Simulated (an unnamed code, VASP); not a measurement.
**Si5Mo2 in VASP and in the unnamed code**

Contents of INCAR:

```
SYSTEM = Si5Mo2
PREC = Accurate ; ENCUT = 500
EDIFF = 1E-7 ; ISMEAR = 0
SIGMA = 0.1 ; LREAL = .False.
LASPH = .True. ; NELM = 120
ALGO = Normal ; ISIF = 3
LWAVE = .False. ; LCHARG = .False.
GGA = PE ; IBRION = 2
NSW = 100 ; EDIFFG = -0.01
GGA_COMPAT = .False. ; NELMIN = 4
```

File KPOINTS:

```
Automatic mesh
0
Gamma
  8 8 8
  0 0 0
```

File POSCAR:

```
Si5Mo2
1.0
   -3.1202417586      3.1202417586      2.7047068810
    3.1202417586     -3.1202417586      2.7047068810
    3.1202417586      3.1202417586     -2.7047068810
Si Mo
5 2
Direct
    0.6993507865      0.3006492135      0.0000000000
    0.3006492135      0.6993507865      0.0000000000
    0.6993507865      0.6993507865      0.3987015729
    0.3006492135      0.3006492135      0.6012984271
    0.0000000000      0.0000000000      0.0000000000
    0.2500000000      0.7500000000      0.5000000000
    0.7500000000      0.2500000000      0.5000000000
```

Input for the unnamed code:

```yaml
crystal:
  lattice:
    - [-3.1202417586, 3.1202417586, 2.704706881]
    - [3.1202417586, -3.1202417586, 2.704706881]
    - [3.1202417586, 3.1202417586, -2.704706881]
  atoms:
    - { symbol: Si, position: [0.6993507865, 0.3006492135, 0.0] }
    - { symbol: Si, position: [0.3006492135, 0.6993507865, 0.0] }
    - { symbol: Si, position: [0.6993507865, 0.6993507865, 0.3987015729] }
    - { symbol: Si, position: [0.3006492135, 0.3006492135, 0.6012984271] }
    - { symbol: Si, position: [0.0, 0.0, 0.0] }
    - { symbol: Mo, position: [0.25, 0.75, 0.5] }
    - { symbol: Mo, position: [0.75, 0.25, 0.5] }
basis:
  ecutwfc: 420
kpoints:
  mp_grid: { grid: [8, 8, 8] }
hamiltonian:
  xc: pbe
scf:
  occupations: { method: gaussian, width: 0.1 }
output:
  forces: true
  stress: true
  eigenvalues: true
  write_density: true
  write_potential: true
  elf: true
  volumetric_format: npy
relax:
  adjacent_minimum: "off"
  f_tol: 0.01
  max_steps: 80
  cell: { stress_tol: 0.05 }
```

Change from the starting cell: species swapped into the Ga2Te5 type (I4/m, No. 87).

Alike in both runs: task relaxation of cell and atoms; functional PBE; k mesh 8 × 8 × 8; occupations gaussian, width 0.1 eV; no spin polarisation.

|  | VASP | unnamed code |
| --- | --- | --- |
| version | VASP 6.6.1 | unnamed code |
| potentials or method | VASP PAW PBE potentials, release 64 (Si, Mo_sv) | scalar-relativistic, plane waves, PAW |
| plane-wave cutoff (eV) | 500 | 420 |
| valence electrons in the cell | 48 | 48 |

```tsv
	VASP	unnamed code	unnamed code less VASP
gap on the k mesh at the Fermi level, each at its own relaxed structure (eV)	none	none	-
relaxed volume (Å³/atom)	15.05	15.04	-0.007
relaxed length of the cell vector where the two differ most in proportion (Å)	5.181	5.180	-0.0007
```

A gap of «none» marks a metal or a gap that the smearing closes.

Cost of the runs:

- unnamed code: 49 s of wall time on 1 thread of an Intel Xeon Platinum 8488C (Sapphire Rapids), started by `dft run input.yaml --threads 1 --pin off --max-ram 2560MiB --backend cpu --events-out ev --progress --plain --runs-dir out`.

Each time is that of a single run on a shared host, so it is rough. The unnamed code's time covers its whole relaxation, of 6 steps. The unnamed code was a development build.
